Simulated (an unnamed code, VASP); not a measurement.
## Two plane-wave programs on CdSe

INCAR

```
PREC     = Accurate       # precision mode
ENCUT    = 500            # plane-wave cutoff, eV
EDIFF    = 1E-6           # SCF threshold, eV
ISMEAR   = 0              # smearing method
SIGMA    = 0.01           # smearing width, eV
LREAL    = False          # projectors in reciprocal space
LASPH    = True           # aspherical terms in the spheres
NELM     = 120            # most SCF steps
ALGO     = Normal         # electronic algorithm
ISIF     = 2              # what is computed and relaxed
LWAVE    = False          # write WAVECAR
LCHARG   = False          # write CHGCAR
GGA      = PS             # functional
NBANDS   = 26             # bands
GGA_COMPAT= False
```

KPOINTS

```
regular mesh
0
Gamma
  9 9 4
```

The input POSCAR:

```
CdSe
1.0
    4.1386337231      0.0000000000      0.0000000000
   -2.0693168616      3.5841619412      0.0000000000
    0.0000000000      0.0000000000      7.2654125938
Cd Se
2 2
Direct
    0.3333333333      0.6666666667      0.0081963598
    0.6666666667      0.3333333333      0.5081963598
    0.3333333333      0.6666666667      0.3678036402
    0.6666666667      0.3333333333      0.8678036402
```

Input for the unnamed code:

```yaml
crystal:
  lattice:
    - [4.1386337231, 0.0, 0.0]
    - [-2.0693168616, 3.5841619412, 0.0]
    - [0.0, 0.0, 7.2654125938]
  atoms:
    - { symbol: Cd, position: [0.3333333333, 0.6666666667, 0.0081963598] }
    - { symbol: Cd, position: [0.6666666667, 0.3333333333, 0.5081963598] }
    - { symbol: Se, position: [0.3333333333, 0.6666666667, 0.3678036402] }
    - { symbol: Se, position: [0.6666666667, 0.3333333333, 0.8678036402] }
basis:
  ecutwfc: 420
kpoints:
  mp_grid: { grid: [9, 9, 4] }
  band_path:
    path:
      - [0.0, 0.0, 0.0]
      - [0.0, 0.0, 0.0]
      - [0.0, 0.0, 0.0]
      - [0.0, 0.0, 0.0]
      - [0.0, 0.0, 0.0]
      - [0.0, 0.0, 0.0]
      - [0.0, 0.0, 0.0]
      - [0.0, 0.0, 0.0]
      - [0.0, 0.0, 0.0]
      - [0.0, 0.0, 0.0]
      - [0.0, 0.0, 0.0]
      - [0.0, 0.0, 0.0]
      - [0.0, 0.0, 0.0]
      - [0.0, 0.0, 0.0]
      - [0.0, 0.0, 0.0]
      - [0.0, 0.0, 0.0]
      - [0.0, 0.0, 0.0]
      - [0.0, 0.0, 0.0]
      - [0.0, 0.0, 0.0]
      - [0.0, 0.0, 0.0]
      - [0.0, 0.0, 0.0]
      - [0.0, 0.0, 0.0]
      - [0.0, 0.0, 0.0]
      - [0.0, 0.0, 0.0]
      - [0.0, 0.0, 0.0]
      - [0.0, 0.0, 0.0]
      - [0.3, 0.0, 0.0]
      - [0.3166666667, 0.0, 0.0]
      - [0.3333333333, 0.0, 0.0]
      - [0.35, 0.0, 0.0]
      - [0.3666666667, 0.0, 0.0]
      - [0.3833333333, 0.0, 0.0]
      - [0.4, 0.0, 0.0]
      - [0.4166666667, 0.0, 0.0]
      - [0.4333333333, 0.0, 0.0]
      - [0.45, 0.0, 0.0]
      - [0.4666666667, 0.0, 0.0]
      - [0.4833333333, 0.0, 0.0]
      - [0.5, 0.0, 0.0]
      - [0.5, 0.0, 0.0]
      - [0.5, 0.0, 0.0416666667]
      - [0.5, 0.0, 0.0833333333]
      - [0.5, 0.0, 0.125]
      - [0.5, 0.0, 0.1666666667]
      - [0.5, 0.0, 0.2083333333]
      - [0.5, 0.0, 0.25]
      - [0.5, 0.0, 0.2916666667]
      - [0.5, 0.0, 0.3333333333]
      - [0.5, 0.0, 0.375]
      - [0.5, 0.0, 0.4166666667]
      - [0.5, 0.0, 0.4583333333]
      - [0.5, 0.0, 0.5]
      - [0.3333333333, 0.3333333333, 0.0]
      - [0.3333333333, 0.3333333333, 0.0]
      - [0.3333333333, 0.3333333333, 0.0]
      - [0.3333333333, 0.3333333333, 0.0]
      - [0.3333333333, 0.3333333333, 0.0]
      - [0.3333333333, 0.3333333333, 0.0]
      - [0.3333333333, 0.3333333333, 0.0]
      - [0.3333333333, 0.3333333333, 0.0]
      - [0.3333333333, 0.3333333333, 0.0]
      - [0.3333333333, 0.3333333333, 0.0]
      - [0.3333333333, 0.3333333333, 0.0]
      - [0.3333333333, 0.3333333333, 0.0]
      - [0.3333333333, 0.3333333333, 0.0]
      - [0.0, 0.0, 0.5]
      - [0.0, 0.0, 0.5]
      - [0.0, 0.0, 0.5]
      - [0.0, 0.0, 0.5]
      - [0.0, 0.0, 0.5]
      - [0.0, 0.0, 0.5]
      - [0.0, 0.0, 0.5]
      - [0.0, 0.0, 0.5]
      - [0.0, 0.0, 0.5]
      - [0.0, 0.0, 0.5]
      - [0.0, 0.0, 0.5]
      - [0.0, 0.0, 0.5]
      - [0.0, 0.0, 0.5]
    npoints: 1
hamiltonian:
  xc: pbesol
  pseudopotentials: { kind: paw, paw: { folder: soft_1 } }
scf:
  occupations: { method: fixed }
  n_extra_bands: 6
output:
  eigenvalues: true
```

Alike in both runs: task single point; functional PBEsol; k mesh 9 × 9 × 4; no spin polarisation.

|  | VASP | unnamed code |
| --- | --- | --- |
| version | VASP 6.6.1 | unnamed code |
| potentials or method | VASP PAW PBE potentials, release 64 (Cd, Se) | scalar-relativistic, plane waves, PAW |
| plane-wave cutoff (eV) | 500 | 420 |
| occupations | gaussian, width 0.01 eV | fixed |
| valence electrons in the cell | 36 | 72 |

```csv
,VASP,unnamed code,unnamed code less VASP
gap on the k mesh at the Fermi level (eV),0.40,0.40,-0.001
least direct gap on the mesh (eV),0.40,0.40,-0.001
```

VASP's potentials were made for PBE, not for PBEsol, and the unnamed code warns of the same on its side. VASP's potentials hold 36 valence electrons a cell and the unnamed code's 72, so a difference there can come from the potentials and not from the codes.

Time and hardware:

- unnamed code: 4.9 s of wall time on 4 threads of an Intel Xeon 6975P-C (Granite Rapids), started by `dft run input.yaml --threads 4 --pin off --max-ram 10240MiB --backend cpu --events-out ev --progress --plain --runs-dir out`.

Each time is that of a single run on a shared host, so it is rough. A time includes anything else that the run computed. The unnamed code was a development build.
